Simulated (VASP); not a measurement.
Set up this calculation in VASP 6.6.1, as the native input.

```yaml
Task: single point
Functional: PBE
Potentials_or_basis: VASP PAW PBE potentials, release 64 (Cr_pv, V_sv, C)
Cutoff: 520 eV
k_mesh: 9 × 9 × 9
Occupations: fermi-dirac, width 0.05 eV
Spin: collinear spin, ferromagnetic start
Starting_moments: "[3.0, 2.0, 0.0, 0.0] μB"
Fixed_moment: 5 μB
Dipole_correction: no
Further_INCAR_settings: ALGO = Normal; EDIFF = 1e-06; NBANDS = 28
```

The structure of VCrC2 lies in POSCAR:

```
VCrC2
1.0
    1.4606320425      0.8432963029      4.7393853233
   -1.4606320425      0.8432963029      4.7393853233
    0.0000000000     -1.6865926058      4.7393853233
Cr V C
1 1 2
Direct
    0.5000000000      0.5000000000      0.5000000000
    0.0000000000      0.0000000000      0.0000000000
    0.2487590000      0.2487590000      0.2487590000
    0.7512410000      0.7512410000      0.7512410000
```

One way to write it, as run:

INCAR

```
SYSTEM = VCrC2
ALGO     = Normal         ! electronic algorithm
EDIFF    = 1E-6           ! SCF threshold, eV
ENCUT    = 520            ! plane-wave cutoff, eV
GGA      = PE             ! functional
ISIF     = 2              ! what is computed and relaxed
ISMEAR   = -1             ! smearing method
ISPIN    = 2              ! spin polarisation
LASPH    = .True.         ! aspherical terms in the spheres
LCHARG   = .False.        ! write CHGCAR
LMAXMIX  = 4              ! l up to which the mixer works
LORBIT   = 11             ! projections on sites
LREAL    = .False.        ! projectors in reciprocal space
LWAVE    = .False.        ! write WAVECAR
MAGMOM   = 3 2 0 0        ! initial moments
NBANDS   = 28             ! bands
NELM     = 150            ! most SCF steps
NUPDOWN  = 5.0            ! fixed moment
PREC     = Accurate       ! precision mode
SIGMA    = 0.05           ! smearing width, eV
```

KPOINTS

```
k-points
0
Gamma
  9 9 9
  0 0 0
```

Potentials or basis: VASP PAW PBE potentials, release 64 (Cr_pv, V_sv, C).

Launch:

```bash
$ cat potpaw_PBE.64/Cr_pv/POTCAR potpaw_PBE.64/V_sv/POTCAR potpaw_PBE.64/C/POTCAR > POTCAR
$ mpirun -np 1 vasp_std > vasp.out
```

It gave:

```
Pressure                                              : 32.7 GPa
Largest force                                         : 0.122 eV/Å
Net moment                                            : 5.00 μB per cell
Site moments                                          : Cr +2.65; V +1.56; C +0.15 μB
Valence electrons inside the program's atomic spheres : Cr 11.15; V 11.86; C 2.43
```

Caveat: the cell stands under pressure; the total moment is fixed, so each spin has its own Fermi level and the state may be an excited one.

Wall time 5.7 min on 1 thread of Intel(R) Xeon(R) Platinum 8259CL CPU @ 2.50GHz (Skylake/Cascade Lake), on a shared host, peak memory 0.37 GiB.
